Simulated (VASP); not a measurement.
# Sc (P6_3/mmc) in VASP: single point with PBEsol

Aim: the single point of Sc with PBEsol.

All numbers are computed with VASP 6.6.1; they aren't measurements. Logs are shortened: lines on timing, memory, paths and dates and some standing lists are left out, and cuts for length are marked.

**1. The cell of the first run**

The structure is hexagonal, space group P6_3/mmc (No. 194). Conventional cell: a = 3.291 Å, b = 3.291 Å, c = 5.333 Å, α = 90.00°, β = 90.00°, γ = 120.00°. Sc (site symmetry -6m2) has 12 Sc at 3.27 to 3.29 Å within 4.3 Å.

**2. Single point, PBEsol, collinear spin**

Input file INCAR:

```
PREC = Accurate
ENCUT = 500
EDIFF = 1E-6
ISMEAR = -1
SIGMA = 0.08
LREAL = False
LASPH = True
NELM = 200
ALGO = Normal
ISIF = 2
LWAVE = False
LCHARG = True
ISPIN = 2
MAGMOM = 1 1
LORBIT = 11
LMAXMIX = 4
GGA = PS
LELF = True
LVHAR = True
NBANDS = 22
GGA_COMPAT = False
```

Input file KPOINTS:

```
regular mesh
0
Gamma
  14 14 8
```

Input file POSCAR:

```
Sc
1.0
    3.2912249515      0.0000000000      0.0000000000
   -1.6456124757      2.8502844175      0.0000000000
    0.0000000000      0.0000000000      5.3325723900
Sc
2
Direct
    0.3333333333      0.6666666667      0.2500000000
    0.6666666667      0.3333333333      0.7500000000
```

Potentials or basis: VASP PAW PBE potentials, release 64 (Sc_sv).

The run is started by

```console
cat potpaw_PBE.64/Sc_sv/POTCAR > POTCAR
mpirun -np 1 vasp_std > vasp.out
```

OUTCAR:

```text
PREC = Accurate
   ENCUT = 500
   EDIFF = 1E-6
   ISMEAR = -1
   LREAL = False
   LASPH = True
   NELM = 200
   ISIF = 2
   ISPIN = 2
   LORBIT = 11
   GGA = PS

 ion  position               nearest neighbor table
   1  0.333  0.667  0.250-   2 3.27   2 3.27   2 3.27   2 3.27   2 3.27   2 3.27
   2  0.667  0.333  0.750-   1 3.27   1 3.27   1 3.27   1 3.27   1 3.27   1 3.27

  LATTYP: Found a hexagonal cell.
 ALAT       =     3.2912249515
 C/A-ratio  =     1.6202394150

  Lattice vectors:

 A1 = (   3.2912249515,   0.0000000000,   0.0000000000)
 A2 = (  -1.6456124757,   2.8502844175,   0.0000000000)
 A3 = (   0.0000000000,   0.0000000000,   5.3325723900)

Analysis of symmetry for initial positions (statically):
=====================================================================
 Subroutine PRICEL returns:
 Original cell was already a primitive cell.

 Routine SETGRP: Setting up the symmetry group for a
 hexagonal supercell.

 Subroutine GETGRP returns: Found 24 space group operations
 (whereof 12 operations were pure point group operations)
 out of a pool of 24 trial point group operations.

The static configuration has the point symmetry D_3d.
 The point group associated with its full space group is D_6h.

Analysis of symmetry for dynamics (positions and initial velocities):
=====================================================================
 Subroutine PRICEL returns:
 Original cell was already a primitive cell.

 Routine SETGRP: Setting up the symmetry group for a
 hexagonal supercell.

 Subroutine GETGRP returns: Found 24 space group operations
 (whereof 12 operations were pure point group operations)
 out of a pool of 24 trial point group operations.

The dynamic configuration has the point symmetry D_3d.
 The point group associated with its full space group is D_6h.

Analysis of structural, dynamic, and magnetic symmetry:
=====================================================================
 Subroutine PRICEL returns:
 Original cell was already a primitive cell.

 Routine SETGRP: Setting up the symmetry group for a
 hexagonal supercell.

 Subroutine GETGRP returns: Found 24 space group operations
 (whereof 12 operations were pure point group operations)
 out of a pool of 24 trial point group operations.

The overall configuration has the point symmetry D_3d.
 The point group associated with its full space group is D_6h.

 Subroutine INISYM returns: Found 24 space group operations
 (whereof 12 operations are pure point group operations),
 and found     1 'primitive' translations

----------------------------------------------------------------------------------------

                                     Primitive cell

  volume of cell :      50.0245

  direct lattice vectors                    reciprocal lattice vectors
     3.291224951  0.000000000  0.000000000     0.303838241  0.175421090  0.000000000
    -1.645612476  2.850284418  0.000000000     0.000000000  0.350842180  0.000000000
     0.000000000  0.000000000  5.332572390     0.000000000  0.000000000  0.187526756

  length of vectors
     3.291224951  3.291224951  5.332572390     0.350842180  0.350842180  0.187526756

  position of ions in fractional coordinates (direct lattice)
     0.333333333  0.666666667  0.250000000
     0.666666667  0.333333333  0.750000000

  ion indices of the primitive-cell ions
   primitive index   ion index
                 1           1
                 2           2

----------------------------------------------------------------------------------------

 KPOINTS: regular mesh

Automatic generation of k-mesh.
 Grid dimensions read from file:
 generate k-points for:   14   14    8

 Generating k-lattice:

  Cartesian coordinates                     Fractional coordinates (reciprocal lattice)
     0.021702732  0.012530078  0.000000000     0.071428571  0.000000000  0.000000000
     0.000000000  0.025060156  0.000000000     0.000000000  0.071428571  0.000000000
     0.000000000  0.000000000  0.023440844     0.000000000  0.000000000  0.125000000

  Length of vectors
     0.025060156  0.025060156  0.023440844

  Shift w.r.t. Gamma in fractional coordinates (k-lattice)
     0.000000000  0.000000000  0.000000000

 Subroutine IBZKPT returns following result:
 ===========================================

 Found    120 irreducible k-points:

 Following reciprocal coordinates:
            Coordinates               Weight
  0.000000  0.000000  0.000000      1.000000
  0.071429  0.000000  0.000000      6.000000
  0.142857  0.000000  0.000000      6.000000
  0.214286  0.000000  0.000000      6.000000
  0.285714  0.000000  0.000000      6.000000
  0.357143  0.000000  0.000000      6.000000
[... 16 lines left out ...]
  0.285714  0.285714  0.000000      6.000000
  0.357143  0.285714  0.000000      6.000000
 [... further k-points ...]
   k-points           NKPTS =    120   k-points in BZ     NKDIM =    120   number of bands    NBANDS=     22
   number of dos      NEDOS =    301   number of ions     NIONS =      2
   total plane-waves  NPLWV =  23040
   dimension x,y,z NGX =    24 NGY =   24 NGZ =   40
   dimension x,y,z NGXF=    48 NGYF=   48 NGZF=   80
   ions per type =               2
   NGX,Y,Z   is equivalent  to a cutoff of  12.12, 12.12, 12.47 a.u.
   NGXF,Y,Z  is equivalent  to a cutoff of  24.25, 24.25, 24.94 a.u.
 SYSTEM =  unknown system
   PREC   = accura    normal or accurate (medium, high low for compatibility)
   ISTART =      0    job   : 0-new  1-cont  2-samecut
   ICHARG =      2    charge: 1-file 2-atom 10-const
   ISPIN  =      2    spin polarized calculation?
   LNONCOLLINEAR =      F non collinear calculations
   LSORBIT =      F    spin-orbit coupling
   LASPH  =      T    aspherical Exc in radial PAW
   ENCUT  =  500.0 eV  36.75 Ry    6.06 a.u.   6.00  6.00  9.72*2*pi/ulx,y,z
   NELM   =    200;   NELMIN=  2; NELMDL= -5     # of ELM steps
   EDIFF  = 0.1E-05   stopping-criterion for ELM
   LREAL  =      F    real-space projection
   EDIFFG = 0.1E-04   stopping-criterion for IOM
   NSW    =      0    number of steps for IOM
   IBRION =     -1    ionic relax: 0-MD 1-quasi-New 2-CG
   NFREE  =      0    steps in history (QN), initial steepest desc. (CG)
   ISIF   =      2    stress and relaxation
   ISYM   =      2    0-nonsym 1-usesym 2-fastsym
   POTIM  = 0.5000    time-step for ionic-motion
   TEBEG  =    0.0;   TEEND  =   0.0 temperature during run
   PSTRESS=    0.0 pullay stress
   NELECT =      22.0000    total number of electrons
   NUPDOWN=      -1.0000    fix difference up-down
   EMIN   =  10.00;   EMAX   =-10.00  energy-range for DOS
   EFERMI =   0.00;   METHOD = LEGACY
   ISMEAR =    -1;   SIGMA  =   0.08  broadening in eV -4-tet -1-fermi 0-gaus
   EFERMI_NEDOS =   21; number of points for ismear=-14 and -15
   IALGO  =     38    algorithm
   IMIX   =      4    mixing-type and parameters
     AMIX     =   0.40;   BMIX     =  1.00
     AMIX_MAG =   1.60;   BMIX_MAG =  1.00
  volume/ion in A,a.u.               =      25.01       168.79
  Fermi-wavevector in a.u.,A,eV,Ry     =   1.244959  2.352630 21.087965  1.549922
  Thomas-Fermi vector in A             =   2.379202
   LORBIT       =     11    0 simple, 1 ext, 2 COOP (PROOUT), +10 PAW based schemes
   GGA     = PS    functional components
   LHFCALC =     F    Hartree Fock is set to
   AEXX    =    0.0000 exact exchange contribution
   IVDW    =     0    specifies the selected vdW correction
   LEPSILON=     F    determine dielectric tensor
   LRPA    =     F    only Hartree local field effects (RPA)
 spin polarized calculation
  energy-cutoff  :      500.00
  volume of cell :       50.02
 maximum number of plane-waves:      1294
   NGX = 13   NGY = 13   NGZ = 19

 number of electron      22.0000012 magnetization       0.0211606

 number of electron      22.0000012 magnetization      -0.0005040

 Free energy of the ion-electron system (eV)
  ---------------------------------------------------
  ext. energy  EPLUGINS =         0.00000000
  ---------------------------------------------------
  free energy    TOTEN  =       -13.21789791 eV

  energy without entropy =      -13.12969176  energy(sigma->0) =      -13.17379484

 E-fermi :   3.4978     XC(G=0):  -9.9307

 val. band max:        3.4901127880   @ k =   0.2857   0.1429   0.3750
 cond. band min:       3.5000605841   @ k =   0.4286   0.1429   0.3750
 fundamental gap:      0.0099477961
 Fermi energy:         3.4977785257

 spin component 1

 k-point     1 :       0.0000    0.0000    0.0000
  band No.  band energies     occupation
      1     -45.7519      1.00000
      2     -45.6935      1.00000
      3     -24.6430      1.00000
      4     -24.3137      1.00000
      5     -24.3137      1.00000
      6     -24.2614      1.00000
[... 14 lines left out ...]
     21      10.1480      0.00000
     22      15.6424      0.00000
[... 552 lines left out ...]
  band No.  band energies     occupation
      1     -45.6845      1.00000
      2     -45.6798      1.00000
      3     -24.5461      1.00000
      4     -24.4874      1.00000
      5     -24.4817      1.00000
      6     -24.4205      1.00000
[... 14 lines left out ...]
     21       9.2924      0.00000
     22      12.1208      0.00000

 [... further k-points ...]

 spin component 2

 k-point     1 :       0.0000    0.0000    0.0000
  band No.  band energies     occupation
      1     -45.7521      1.00000
      2     -45.6936      1.00000
      3     -24.6431      1.00000
      4     -24.3138      1.00000
      5     -24.3138      1.00000
      6     -24.2615      1.00000
[... 14 lines left out ...]
     21      10.1478      0.00000
     22      15.6422      0.00000
[... 552 lines left out ...]
  band No.  band energies     occupation
      1     -45.6846      1.00000
      2     -45.6799      1.00000
      3     -24.5463      1.00000
      4     -24.4875      1.00000
      5     -24.4818      1.00000
      6     -24.4206      1.00000
[... 14 lines left out ...]
     21       9.2922      0.00000
     22      12.1207      0.00000

 [... further k-points ...]

------------------------ aborting loop because EDIFF is reached ----------------------------------------

  FORCE on cell =-STRESS in cart. coord.  units (eV):
  Direction    XX          YY          ZZ          XY          YZ          ZX
  --------------------------------------------------------------------------------------
  -------------------------------------------------------------------------------------
  Total       -0.5776027     -0.5776027     -1.4005514     -0.0000000      0.0000000      0.0000000
  in kB      -18.4993852    -18.4993852    -44.8566770     -0.0000000      0.0000000      0.0000000
  external PRESSURE =     -27.2851491 kB  Pullay stress =       0.0000000 kB

 VOLUME and BASIS-vectors are now :
 -----------------------------------------------------------------------------
  energy-cutoff  :      500.00
  volume of cell :       50.02
      direct lattice vectors                 reciprocal lattice vectors
     3.291224951  0.000000000  0.000000000     0.303838241  0.175421090  0.000000000
    -1.645612476  2.850284418  0.000000000     0.000000000  0.350842180  0.000000000
     0.000000000  0.000000000  5.332572390     0.000000000  0.000000000  0.187526756

 POSITION                                       TOTAL-FORCE (eV/Angst)
 -----------------------------------------------------------------------------------
     -0.00000      1.90019      1.33314        -0.000000     -0.000000      0.000000
      1.64561      0.95009      3.99943         0.000000      0.000000      0.000000
 -----------------------------------------------------------------------------------
    total drift:                               -0.000000      0.000000     -0.000000

  FREE ENERGIE OF THE ION-ELECTRON SYSTEM (eV)
  ---------------------------------------------------
  free  energy   TOTEN  =       -13.2178979131 eV

  energy  without entropy=      -13.1296917600  energy(sigma->0) =      -13.17379484

 total charge

# of ion       s       p       d       tot
------------------------------------------
    1        2.274   6.102   0.992   9.368
    2        2.274   6.102   0.992   9.368
--------------------------------------------------
tot          4.548  12.204   1.985  18.737

 magnetization (x)

# of ion       s       p       d       tot
------------------------------------------
    1       -0.000  -0.000  -0.000  -0.000
    2       -0.000  -0.000  -0.000  -0.000
--------------------------------------------------
tot         -0.000  -0.000  -0.000  -0.000
```

Wall time 7.2 min (1 thread of AMD EPYC (Zen 3), shared host); peak memory 0.27 GiB.

What came out:

```
Free energy                                           : -13.2179 eV
Pressure                                              : -2.7 GPa
Band gap on the k mesh                                : zero (filled and empty bands overlap)
Net moment                                            : 0.00 μB per cell
Valence electrons inside the program's atomic spheres : Sc 9.37
```

Caveat: the PAW data sets were made with another functional, which shifts forces and pressure a little.
